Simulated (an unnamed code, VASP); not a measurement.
One calculation of HfO2, two programs

```xyz
6
Lattice="3.4516 0.0158 0.0009 -0.0174 3.8079 -0.0023 -0.0014 0.0031 5.2092" Properties=species:S:1:pos:R:3 pbc="T T T"
Hf    1.7155    2.1163    2.5429
Hf   -0.0009    0.2030    0.0608
O    -0.0079    1.5285    3.5427
O     1.7264   -0.3672    4.2708
O     1.7246    0.1835    1.5950
O    -0.0098    2.0792    1.0087
```

Change from the starting cell: all atoms moved at random, sigma 0.1 Å a component, cell strained at random, sigma 0.1; relaxed back.

Alike in both runs: functional PBE; k mesh 6 × 6 × 4; occupations gaussian, width 0.05 eV; no spin polarisation.

The unnamed code relaxed the structure, and its values are those at the end. VASP's run is a single point on that final structure, the one shown.

```csv
,VASP,unnamed code
version,VASP 6.6.1,unnamed code
potentials or method,"VASP PAW PBE potentials, release 64 (Hf_pv, O)","scalar-relativistic, plane waves, PAW"
plane-wave cutoff (eV),520,420
valence electrons in the cell,44,76
```

|  | VASP | unnamed code | unnamed code less VASP |
| --- | --- | --- | --- |
| gap on the k mesh at the Fermi level (eV) | 3.81 | 3.85 | +0.039 |
| least direct gap on the mesh (eV) | 4.16 | 4.18 | +0.023 |
| pressure (GPa) | -3.1 | 0.0 | +3.09 |
| rms of the force components (eV/Å) | 0.017 | 0.000 | -0.0168 |

VASP's potentials hold 44 valence electrons a cell and the unnamed code's 76, so a difference there can come from the potentials and not from the codes.

Spin-orbit coupling is off throughout.

Cost of the runs:

- unnamed code: 233 s of wall time on 1 thread of a virtual AMD Turin (Zen 5), started by `dft run input.yaml --threads 1 --pin off --max-ram 2560MiB --backend cpu --events-out ev --progress --plain --runs-dir out`.

Each run was timed once on a shared host, so it is rough. The unnamed code's time covers its whole relaxation, of 13 steps. The unnamed code was a development build.
